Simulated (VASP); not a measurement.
# CdTe (F-43m) in VASP: elastic constants with PBE

Aim: the elastic constants of CdTe with PBE.

Everything below comes from runs of VASP 6.6.1. Logs are shortened: lines on timing, memory, paths and dates and some standing lists are left out, and cuts for length are marked.

## (1) The cell of the first run

It takes space group F-43m (No. 216, cubic). Conventional cell: a = 6.410 Å, b = 6.410 Å, c = 6.410 Å, α = 90.00°, β = 90.00°, γ = 90.00°. Cd (site symmetry -43m) has 4 Te at 2.78 Å within 3.7 Å. Te (site symmetry -43m) has 4 Cd at 2.78 Å within 3.7 Å.

## (2) Elastic constants, PBE

Contents of INCAR:

```
SYSTEM = CdTe
ALGO = Normal
EDIFF = 1E-8
ENCUT = 500
GGA = PE
GGA_COMPAT = .FALSE.
IBRION = 6
ISIF = 3
ISMEAR = 0
LASPH = .TRUE.
LCHARG = .FALSE.
LREAL = .FALSE.
LWAVE = .FALSE.
NBANDS = 16
NELM = 120
NFREE = 2
NSW = 1
POTIM = 0.015
PREC = Accurate
SIGMA = 0.01
```

Contents of KPOINTS:

```
k-points
0
G
  6 6 6
  0 0 0
```

Contents of POSCAR:

```
CdTe
1.0
    0.0000000000      3.2050000000      3.2050000000
    3.2050000000      0.0000000000      3.2050000000
    3.2050000000      3.2050000000      0.0000000000
Cd Te
1 1
Direct
    0.0000000000      0.0000000000      0.0000000000
    0.7500000000      0.7500000000      0.7500000000
```

Potentials or basis: VASP PAW PBE potentials, release 64 (Cd, Te).

Started as:

```bash
cat potpaw_PBE.64/Cd/POTCAR potpaw_PBE.64/Te/POTCAR > POTCAR
mpirun -np 1 vasp_std > vasp.out
```

OUTCAR:

```text
SYSTEM = CdTe
   EDIFF = 1E-8
   ENCUT = 500
   GGA = PE
   IBRION = 6
   ISIF = 3
   ISMEAR = 0
   LASPH = .TRUE.
   LREAL = .FALSE.
   NELM = 120
   NFREE = 2
   NSW = 1
   POTIM = 0.015
   PREC = Accurate

 ion  position               nearest neighbor table
   1  0.000  0.000  0.000-   2 2.78   2 2.78   2 2.78   2 2.78
   2  0.750  0.750  0.750-   1 2.78   1 2.78   1 2.78   1 2.78

  LATTYP: Found a face centered cubic cell.
 ALAT       =     6.4100000000

  Lattice vectors:

 A1 = (   0.0000000000,   3.2050000000,   3.2050000000)
 A2 = (   3.2050000000,   0.0000000000,   3.2050000000)
 A3 = (   3.2050000000,   3.2050000000,   0.0000000000)

Analysis of symmetry for initial positions (statically):
=====================================================================
 Subroutine PRICEL returns:
 Original cell was already a primitive cell.

 Routine SETGRP: Setting up the symmetry group for a
 face centered cubic supercell.

 Subroutine GETGRP returns: Found 24 space group operations
 (whereof 24 operations were pure point group operations)
 out of a pool of 48 trial point group operations.

The static configuration has the point symmetry T_d .

Analysis of symmetry for dynamics (positions and initial velocities):
=====================================================================
 Subroutine PRICEL returns:
 Original cell was already a primitive cell.

 Routine SETGRP: Setting up the symmetry group for a
 face centered cubic supercell.

 Subroutine GETGRP returns: Found 24 space group operations
 (whereof 24 operations were pure point group operations)
 out of a pool of 48 trial point group operations.

The dynamic configuration has the point symmetry T_d .

[... 339 lines left out ...]
  band No.  band energies     occupation
      1      -8.7103      2.00000
      2      -5.7603      2.00000
      3      -5.7530      2.00000
      4      -5.7458      2.00000
      5      -5.4675      2.00000
      6      -5.4674      2.00000
[... 433 lines left out ...]
      3      -5.6482      2.00000
      4      -5.4882      2.00000
      5      -5.4542      2.00000
      6      -5.0629      2.00000
[... 8 lines left out ...]
     15      12.7573      0.00000
     16      13.1455      0.00000

 [... further k-points ...]

------------------------ aborting loop because EDIFF is reached ----------------------------------------

  FORCE on cell =-STRESS in cart. coord.  units (eV):
  Direction    XX          YY          ZZ          XY          YZ          ZX
  --------------------------------------------------------------------------------------
  -------------------------------------------------------------------------------------
  Total        1.8130856      1.8151359      1.8151359      0.0000000     -0.1190504      0.0000000
  in kB       44.1178958     44.1677855     44.1677855      0.0000000     -2.8968581      0.0000000
  external PRESSURE =      44.1511556 kB  Pullay stress =       0.0000000 kB
[... 17 lines left out ...]
  FREE ENERGIE OF THE ION-ELECTRON SYSTEM (eV)
  ---------------------------------------------------
  free  energy   TOTEN  =        -4.7204640089 eV

  energy  without entropy=       -4.7204640089  energy(sigma->0) =       -4.72046401

 INTERNAL STRAIN TENSORS FROM STRAINED CELLS
 ============================================

 INTERNAL STRAIN TENSOR FOR ION    1 for displacements in x,y,z  (eV/Angst):
          X           Y           Z          XY          YZ          ZX
  --------------------------------------------------------------------------------
  x    -0.00000    -0.00000     0.00000     0.00000    -7.98276     0.00000
  y    -0.00000    -0.00000     0.00000     0.00000     0.00000    -7.98279
  z     0.00000     0.00000    -0.00000    -7.98285    -0.00000     0.00000

 INTERNAL STRAIN TENSORS FROM DISPLACED ATOMS
 ============================================

 INTERNAL STRAIN TENSOR FOR ION    1 for displacements in x,y,z  (eV/Angst):
          X           Y           Z          XY          YZ          ZX
  --------------------------------------------------------------------------------
  x    -0.00000    -0.00000    -0.00000     0.00000    -7.93737     0.00000
  y     0.00000     0.00000     0.00000     0.00000     0.00000    -7.93737
  z    -0.00000    -0.00000    -0.00000    -7.93737     0.00000     0.00000

 INTERNAL STRAIN TENSOR FOR ION    2 for displacements in x,y,z  (eV/Angst):
          X           Y           Z          XY          YZ          ZX
  --------------------------------------------------------------------------------
  x     0.00000     0.00000     0.00000     0.00000     7.93836     0.00000
  y     0.00000     0.00000     0.00000     0.00000     0.00000     7.93836
  z     0.00000     0.00000     0.00000     7.93836     0.00000     0.00000

 Eigenvectors and eigenvalues of the dynamical matrix
 ----------------------------------------------------

   1 f  =    4.656224 THz    29.255916 2PiTHz  155.314902 cm-1    19.256585 meV
             X         Y         Z           dx          dy          dz
      0.000000  0.000000  0.000000     0.728716    0.000000    0.000000
      4.807500  4.807500  4.807500    -0.684816    0.000000    0.000000
[... 21 lines left out ...]
   6 f/i=    0.002872 THz     0.018046 2PiTHz    0.095805 cm-1     0.011878 meV
             X         Y         Z           dx          dy          dz
      0.000000  0.000000  0.000000     0.457971   -0.374423   -0.345026
      4.807500  4.807500  4.807500     0.487329   -0.398425   -0.367143

--------------------------------------------------------------------------------------------------------

 ELASTIC MODULI CONTR FROM IONIC RELAXATION (kBar)
 Direction    XX          YY          ZZ          XY          YZ          ZX
 --------------------------------------------------------------------------------
 XX          -0.0000     -0.0000     -0.0000     -0.0000     -0.0000      0.0000
 YY          -0.0000     -0.0000     -0.0000     -0.0000     -0.0000      0.0000
 ZZ          -0.0000     -0.0000     -0.0000     -0.0000     -0.0000      0.0000
 XY          -0.0000     -0.0000     -0.0000   -289.1847      0.0000      0.0000
 YZ          -0.0000     -0.0000     -0.0000      0.0000   -289.1847      0.0000
 ZX           0.0000      0.0000      0.0000      0.0000      0.0000   -289.1847
 --------------------------------------------------------------------------------

 TOTAL ELASTIC MODULI (kBar)
 Direction    XX          YY          ZZ          XY          YZ          ZX
 --------------------------------------------------------------------------------
 XX         595.3521    463.0543    463.0543      0.0000      0.0000     -0.0000
 YY         463.0543    595.3521    463.0543     -0.0000      0.0000     -0.0000
 ZZ         463.0543    463.0543    595.3521      0.0000      0.0000      0.0000
 XY           0.0000     -0.0000      0.0000    171.3323      0.0000     -0.0000
 YZ           0.0000      0.0000      0.0000      0.0000    171.3323     -0.0000
 ZX          -0.0000     -0.0000      0.0000     -0.0000     -0.0000    171.3323
 --------------------------------------------------------------------------------
```

It took 5.4 min on 1 thread of Intel Xeon 6975P-C (Granite Rapids), shared host; peak memory 0.29 GiB.

What came out:

```
Elastic constants C11, C12, C44                         : 64, 51, 17 GPa
Voigt bulk modulus                                      : 55 GPa
Highest phonon frequency at Γ, LO-TO splitting left out : 155 cm⁻¹
```

Phonon frequencies in cm⁻¹ (negative: imaginary):
```tsv
q point	frequencies
(0.000, 0.000, 0.000)	0 0 0 155 155 155
```

Elastic tensor in Voigt notation (GPa, in the Cartesian axes of the cell as first typed):
```
64 51 51  0  0  0
51 64 51  0  0  0
51 51 64  0  0  0
 0  0  0 17  0  0
 0  0  0  0 17  0
 0  0  0  0  0 17
```

Clamped-ion elastic tensor (GPa):
```
64 51 51  0  0  0
51 64 51  0  0  0
51 51 64  0  0  0
 0  0  0 46  0  0
 0  0  0  0 46  0
 0  0  0  0  0 46
```

Note on the elastic constants: the cell is under a pressure of 4.4 GPa, the mean of the first three numbers on the first "in kB" line of OUTCAR. That line isn't among those quoted here. By convention, VASP's IBRION = 6 tables give the curvature of the energy in logarithmic strain, while the moduli and stability follow from the slopes of stress against strain. In a stressed cell the two differ by the pressure in the nine constants of the upper-left block (C11, C12, …, C33). So 4.4 GPa was added to those nine, and the others, such as C44, are unchanged. That makes C11 64 GPa in place of 60, and the Voigt bulk modulus 55 GPa in place of 51. The table in the OUTCAR excerpt is as VASP printed it.

Caveat: the cell is under stress, which shifts elastic constants; spin-orbit coupling is left out, which moves the levels of the heavy elements.
